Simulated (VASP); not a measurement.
# Si5GeN8 (Pm) in VASP: single point with r2SCAN

Aim: the single point of Si5GeN8 with r2SCAN.

Everything below comes from runs of VASP 6.6.1. Logs are shortened: lines on timing, memory, paths and dates and some standing lists are left out, and cuts for length are marked.

## (1) The cell of the first run

It takes space group Pm (No. 6, monoclinic). The conventional cell has a = 7.661 Å, b = 2.934 Å, c = 7.684 Å, α = 90.00°, β = 119.81°, γ = 90.00°. Within 2.3 Å of Si (site symmetry m) lie 4 N at 1.73 to 1.75 Å. Si (site symmetry m) has 4 N at 1.74 to 1.75 Å within 2.3 Å. Within 2.3 Å of Si (site symmetry m) lie 4 N at 1.71 to 1.74 Å. Si (site symmetry m) has 4 N at 1.73 to 1.75 Å within 2.3 Å. Si (site symmetry m) has 4 N at 1.73 to 1.74 Å within 2.3 Å. Ge (site symmetry m) has 4 N at 1.80 to 1.83 Å within 2.4 Å. N (site symmetry m) has 2 Si at 1.73 Å and 1 Ge at 1.82 Å within 2.3 Å. Within 2.3 Å of N (site symmetry m) lie 3 Si at 1.73 to 1.74 Å.

## (2) Single point, r2SCAN

Contents of POSCAR:

```
Si5GeN8
1.0
    7.6840586099      0.0000000000      0.0192181976
    0.0000000000      2.9336596970      0.0000000000
   -3.8253805351      0.0000000000      6.6371630379
Si Ge N
5 1 8
Direct
    0.5960149313      0.5000000000      0.8246653190
    0.8252418651      0.0000000000      0.2308554822
    0.7626880946      0.0000000000      0.5906712229
    0.2302028562      0.5000000000      0.4033002234
    0.4102940380      0.0000000000      0.1804082235
    0.1740772624      0.5000000000      0.7698423458
    0.3393680869      0.5000000000      0.6627707391
    0.6680317066      0.0000000000      0.3336950915
    0.6962538538      0.5000000000      0.6655428365
    0.6718766616      0.0000000000      0.9688236079
    0.0185942613      0.0000000000      0.6987911188
    0.9693734452      0.5000000000      0.2997166049
    0.2973023475      0.0000000000      0.3283879868
    0.3406805896      0.5000000000      0.0425291977
```

Contents of INCAR.step1:

```
PREC     = Accurate       # precision mode
ENCUT    = 520            # plane-wave cutoff, eV
ISMEAR   = 0              # smearing method
SIGMA    = 0.01           # smearing width, eV
LREAL    = F              # projectors in reciprocal space
LASPH    = T              # aspherical terms in the spheres
NELM     = 60             # most SCF steps
NBANDS   = 50             # bands
GGA      = PE             # functional
ALGO     = Normal         # electronic algorithm
EDIFF    = 1E-4           # SCF threshold, eV
LWAVE    = T              # write WAVECAR
LCHARG   = F              # write CHGCAR
```

Contents of INCAR.step2:

```
PREC     = Accurate       # precision mode
ENCUT    = 520            # plane-wave cutoff, eV
EDIFF    = 1E-6           # SCF threshold, eV
ISMEAR   = 0              # smearing method
SIGMA    = 0.01           # smearing width, eV
LREAL    = F              # projectors in reciprocal space
LASPH    = T              # aspherical terms in the spheres
NELM     = 60             # most SCF steps
ALGO     = Normal         # electronic algorithm
ISIF     = 2              # what is computed and relaxed
LWAVE    = F              # write WAVECAR
LCHARG   = F              # write CHGCAR
METAGGA  = R2SCAN         # meta-GGA
LMIXTAU  = T            
NBANDS   = 50             # bands
ISTART   = 1
```

Contents of KPOINTS:

```
regular mesh
0
Gamma
  4 8 4
```

Potentials or basis: VASP PAW PBE potentials, release 64 (Si, Ge_d, N).

Started as:

```bash
$ cat potpaw_PBE.64/Si/POTCAR potpaw_PBE.64/Ge_d/POTCAR potpaw_PBE.64/N/POTCAR > POTCAR
$ cp INCAR.step1 INCAR
$ mpirun -np 1 vasp_std > vasp.out
$ cp INCAR.step2 INCAR
$ mpirun -np 1 vasp_std > vasp.out
```

OUTCAR:

```text
PREC = Accurate
   ENCUT = 520
   EDIFF = 1E-6
   ISMEAR = 0
   LREAL = F
   LASPH = T
   NELM = 60
   ISIF = 2
   METAGGA = R2SCAN
   ISTART = 1

 ion  position               nearest neighbor table
   1  0.596  0.500  0.825-   7 1.73   9 1.74  10 1.75  10 1.75   3 3.05   3 3.05   4 3.05   2 3.08
                             2 3.08
   2  0.825  0.000  0.231-   8 1.74  10 1.75  12 1.75  12 1.75   5 3.02   3 3.02   1 3.08   1 3.08
                             4 3.08   4 3.08
   3  0.763  0.000  0.591-  11 1.71   8 1.73   9 1.74   9 1.74   5 2.96   2 3.02   1 3.05   1 3.05

   4  0.230  0.500  0.403-   7 1.73  13 1.74  13 1.74  12 1.75   1 3.05   5 3.05   5 3.05   2 3.08
                             2 3.08
   5  0.410  0.000  0.180-   8 1.73  14 1.73  14 1.73  13 1.74   3 2.96   2 3.02   4 3.05   4 3.05

   6  0.174  0.500  0.770-  11 1.80  11 1.80   7 1.82  14 1.83
   7  0.339  0.500  0.663-   1 1.73   4 1.73   6 1.82
   8  0.668  0.000  0.334-   3 1.73   5 1.73   2 1.74
   9  0.696  0.500  0.666-   1 1.74   3 1.74   3 1.74
  10  0.672  0.000  0.969-   2 1.75   1 1.75   1 1.75
  11  0.019  0.000  0.699-   3 1.71   6 1.80   6 1.80
  12  0.969  0.500  0.300-   4 1.75   2 1.75   2 1.75
  13  0.297  0.000  0.328-   5 1.74   4 1.74   4 1.74
  14  0.341  0.500  0.043-   5 1.73   5 1.73   6 1.83

  LATTYP: Found a simple monoclinic cell.
 ALAT       =     7.6606441916
 B/A-ratio  =     0.3829520891
 C/A-ratio  =     1.0030595927
 COS(beta)  =    -0.4971864853

  Lattice vectors:

 A1 = (  -3.8253805351,   0.0000000000,   6.6371630379)
 A2 = (   0.0000000000,  -2.9336596970,   0.0000000000)
 A3 = (   7.6840586099,   0.0000000000,   0.0192181976)

Analysis of symmetry for initial positions (statically):
=====================================================================
 Subroutine PRICEL returns:
 Original cell was already a primitive cell.

 Routine SETGRP: Setting up the symmetry group for a
 simple monoclinic supercell.

 Subroutine GETGRP returns: Found  2 space group operations
 (whereof  2 operations were pure point group operations)
 out of a pool of  4 trial point group operations.

The static configuration has the point symmetry C_1h.

Analysis of symmetry for dynamics (positions and initial velocities):
=====================================================================
 Subroutine PRICEL returns:
 Original cell was already a primitive cell.

 Routine SETGRP: Setting up the symmetry group for a
 simple monoclinic supercell.

 Subroutine GETGRP returns: Found  2 space group operations
 (whereof  2 operations were pure point group operations)
 out of a pool of  4 trial point group operations.

The dynamic configuration has the point symmetry C_1h.

 Subroutine INISYM returns: Found  2 space group operations
 (whereof  2 operations are pure point group operations),
 and found     1 'primitive' translations

----------------------------------------------------------------------------------------

                                     Primitive cell

  volume of cell :     149.8333

  direct lattice vectors                    reciprocal lattice vectors
     7.684058610  0.000000000  0.019218198     0.129952233  0.000000000  0.074898980
     0.000000000  2.933659697  0.000000000     0.000000000  0.340871165  0.000000000
    -3.825380535  0.000000000  6.637163038    -0.000376282  0.000000000  0.150449909

  length of vectors
     7.684082643  2.933659697  7.660644192     0.149991467  0.340871165  0.150450380

  position of ions in fractional coordinates (direct lattice)
     0.596014931  0.500000000  0.824665319
     0.825241865  0.000000000  0.230855482
     0.762688095  0.000000000  0.590671223
     0.230202856  0.500000000  0.403300223
     0.410294038  0.000000000  0.180408224
     0.174077262  0.500000000  0.769842346
     0.339368087  0.500000000  0.662770739
     0.668031707  0.000000000  0.333695091
     0.696253854  0.500000000  0.665542837
     0.671876662  0.000000000  0.968823608
     0.018594261  0.000000000  0.698791119
     0.969373445  0.500000000  0.299716605
     0.297302348  0.000000000  0.328387987
     0.340680590  0.500000000  0.042529198

  ion indices of the primitive-cell ions
   primitive index   ion index
[... 27 lines left out ...]
     0.000000000  0.042608896  0.000000000     0.000000000  0.125000000  0.000000000
    -0.000094071  0.000000000  0.037612477     0.000000000  0.000000000  0.250000000

  Length of vectors
     0.037497867  0.042608896  0.037612595

  Shift w.r.t. Gamma in fractional coordinates (k-lattice)
     0.000000000  0.000000000  0.000000000

 Subroutine IBZKPT returns following result:
 ===========================================

 Found     50 irreducible k-points:

 Following reciprocal coordinates:
            Coordinates               Weight
  0.000000  0.000000  0.000000      1.000000
  0.250000  0.000000  0.000000      2.000000
  0.500000  0.000000  0.000000      1.000000
  0.000000  0.125000  0.000000      2.000000
  0.250000  0.125000  0.000000      4.000000
  0.500000  0.125000  0.000000      2.000000
[... 16 lines left out ...]
 -0.250000  0.125000  0.250000      4.000000
 -0.000000  0.250000  0.250000      4.000000
 [... further k-points ...]
   k-points           NKPTS =     50   k-points in BZ     NKDIM =     50   number of bands    NBANDS=     50
   number of dos      NEDOS =    301   number of ions     NIONS =     14
   total plane-waves  NPLWV =  86400
   dimension x,y,z NGX =    60 NGY =   24 NGZ =   60
   dimension x,y,z NGXF=   120 NGYF=   48 NGZF=  120
   ions per type =               5   1   8
   NGX,Y,Z   is equivalent  to a cutoff of  12.98, 13.60, 13.02 a.u.
   NGXF,Y,Z  is equivalent  to a cutoff of  25.96, 27.20, 26.04 a.u.
 SYSTEM =  unknown system
   PREC   = accura    normal or accurate (medium, high low for compatibility)
   ISTART =      1    job   : 0-new  1-cont  2-samecut
   ICHARG =      0    charge: 1-file 2-atom 10-const
   ISPIN  =      1    spin polarized calculation?
   LNONCOLLINEAR =      F non collinear calculations
   LSORBIT =      F    spin-orbit coupling
   LASPH  =      T    aspherical Exc in radial PAW
   ENCUT  =  520.0 eV  38.22 Ry    6.18 a.u.  14.29  5.45 14.24*2*pi/ulx,y,z
   NELM   =     60;   NELMIN=  2; NELMDL=  0     # of ELM steps
   EDIFF  = 0.1E-05   stopping-criterion for ELM
   LREAL  =      F    real-space projection
   EDIFFG = 0.1E-04   stopping-criterion for IOM
   NSW    =      0    number of steps for IOM
   IBRION =     -1    ionic relax: 0-MD 1-quasi-New 2-CG
   NFREE  =      0    steps in history (QN), initial steepest desc. (CG)
   ISIF   =      2    stress and relaxation
   ISYM   =      2    0-nonsym 1-usesym 2-fastsym
   POTIM  = 0.5000    time-step for ionic-motion
   TEBEG  =    0.0;   TEEND  =   0.0 temperature during run
   PSTRESS=    0.0 pullay stress
   NELECT =      74.0000    total number of electrons
   NUPDOWN=      -1.0000    fix difference up-down
   EMIN   =  10.00;   EMAX   =-10.00  energy-range for DOS
   EFERMI =   0.00;   METHOD = LEGACY
   ISMEAR =     0;   SIGMA  =   0.01  broadening in eV -4-tet -1-fermi 0-gaus
   EFERMI_NEDOS =   21; number of points for ismear=-14 and -15
   IALGO  =     38    algorithm
   IMIX   =      4    mixing-type and parameters
     AMIX     =   0.40;   BMIX     =  1.00
     AMIX_MAG =   1.60;   BMIX_MAG =  1.00
  volume/ion in A,a.u.               =      10.70        72.22
  Fermi-wavevector in a.u.,A,eV,Ry     =   1.294045  2.445390 22.783656  1.674551
  Thomas-Fermi vector in A             =   2.425652
   LORBIT       =      0    0 simple, 1 ext, 2 COOP (PROOUT), +10 PAW based schemes
   METAGGA = R2SCAN    functional components
   LHFCALC =     F    Hartree Fock is set to
   AEXX    =    0.0000 exact exchange contribution
   IVDW    =     0    specifies the selected vdW correction
   LEPSILON=     F    determine dielectric tensor
   LRPA    =     F    only Hartree local field effects (RPA)
 non-spin polarized calculation
 Gauss-broadening in eV      SIGMA  =   0.01
  energy-cutoff  :      520.00
  volume of cell :      149.83
 maximum number of plane-waves:      4070
 NGX is ok and might be reduce to    60
   NGX = 29   NGY = 11   NGZ = 29

 number of electron      74.0000002 magnetization

 Free energy of the ion-electron system (eV)
  ---------------------------------------------------
  ext. energy  EPLUGINS =         0.00000000
  ---------------------------------------------------
  free energy    TOTEN  =      -146.47509584 eV

  energy without entropy =     -146.47509584  energy(sigma->0) =     -146.47509584

 E-fermi :   6.2667     XC(G=0): -11.4615

 val. band max:        6.2032525099   @ k =   0.0000   0.1250   0.0000
 cond. band min:      10.8959830457   @ k =   0.0000   0.0000   0.0000
 fundamental gap:      4.6927305358
 Fermi energy:         6.2667029280

 k-point     1 :       0.0000    0.0000    0.0000
  band No.  band energies     occupation
      1     -18.8983      2.00000
      2     -18.7509      2.00000
      3     -18.7282      2.00000
      4     -18.6057      2.00000
      5     -18.5786      2.00000
      6     -12.7958      2.00000
[... 1237 lines left out ...]
     48      15.0445      0.00000
     49      15.2802      0.00000

 [... further k-points ...]

 [bands above 49 left out]

------------------------ aborting loop because EDIFF is reached ----------------------------------------

  FORCE on cell =-STRESS in cart. coord.  units (eV):
  Direction    XX          YY          ZZ          XY          YZ          ZX
  --------------------------------------------------------------------------------------
  -------------------------------------------------------------------------------------
  Total        0.0023580     -0.0386795     -0.0178973      0.0000000      0.0000000      0.0066582
  in kB        0.0252147     -0.4136019     -0.1913766      0.0000000      0.0000000      0.0711967
  external PRESSURE =      -0.1932546 kB  Pullay stress =       0.0000000 kB

 VOLUME and BASIS-vectors are now :
 -----------------------------------------------------------------------------
  energy-cutoff  :      520.00
  volume of cell :      149.83
      direct lattice vectors                 reciprocal lattice vectors
     7.684058610  0.000000000  0.019218198     0.129952233  0.000000000  0.074898980
     0.000000000  2.933659697  0.000000000     0.000000000  0.340871165  0.000000000
    -3.825380535  0.000000000  6.637163038    -0.000376282  0.000000000  0.150449909

 POSITION                                       TOTAL-FORCE (eV/Angst)
 -----------------------------------------------------------------------------------
      1.42516      1.46683      5.48489        -0.001261      0.000000     -0.001484
      5.45810      0.00000      1.54809         0.001075      0.000000      0.001078
      3.60100      0.00000      3.93504         0.006189      0.000000      0.003257
      0.22612      1.46683      2.68119        -0.003214      0.000000      0.000408
      2.46259      0.00000      1.20528        -0.000581      0.000000     -0.002236
     -1.60732      1.46683      5.11291        -0.001672      0.000000      0.000126
      0.07237      1.46683      4.40544         0.051227      0.000000     -0.020043
      3.85668      0.00000      2.22763        -0.000972      0.000000     -0.000252
      2.80410      1.46683      4.43070        -0.001215      0.000000     -0.000104
      1.45662      0.00000      6.44315         0.000682      0.000000     -0.000410
     -2.53026      0.00000      4.63835        -0.059654      0.000000     -0.031064
      6.30219      1.46683      2.00790         0.002940      0.000000     -0.002048
      1.02828      0.00000      2.18528         0.001187      0.000000     -0.002924
      2.45512      1.46683      0.28882         0.005268      0.000000      0.055694
 -----------------------------------------------------------------------------------
    total drift:                               -0.001996      0.000000      0.005168

  FREE ENERGIE OF THE ION-ELECTRON SYSTEM (eV)
  ---------------------------------------------------
  free  energy   TOTEN  =      -146.4750958415 eV

  energy  without entropy=     -146.4750958415  energy(sigma->0) =     -146.47509584
```

Wall time 9 min (1 thread of Intel Xeon 6975P-C (Granite Rapids), shared host); peak memory 0.49 GiB.

Results:

```yaml
Free_energy: -146.4751 eV
Pressure: 0.0 GPa
Largest_force: 0.067 eV/Å
Band_gap_on_the_k_mesh: 4.69 eV (least direct gap 4.84 eV)
```

Forces in eV/Å, atoms in the order of the input:
```
Si  -0.001  0.000 -0.001
Si   0.001  0.000  0.001
Si   0.006  0.000  0.003
Si  -0.003  0.000  0.000
Si  -0.001  0.000 -0.002
Ge  -0.002  0.000  0.000
N    0.051  0.000 -0.020
N   -0.001  0.000  0.000
N   -0.001  0.000  0.000
N    0.001  0.000  0.000
N   -0.060  0.000 -0.031
N    0.003  0.000 -0.002
N    0.001  0.000 -0.003
N    0.005  0.000  0.056
```

Caveat: the PAW data sets were made with another functional, which shifts forces and pressure a little. A k mesh can miss the band edges.
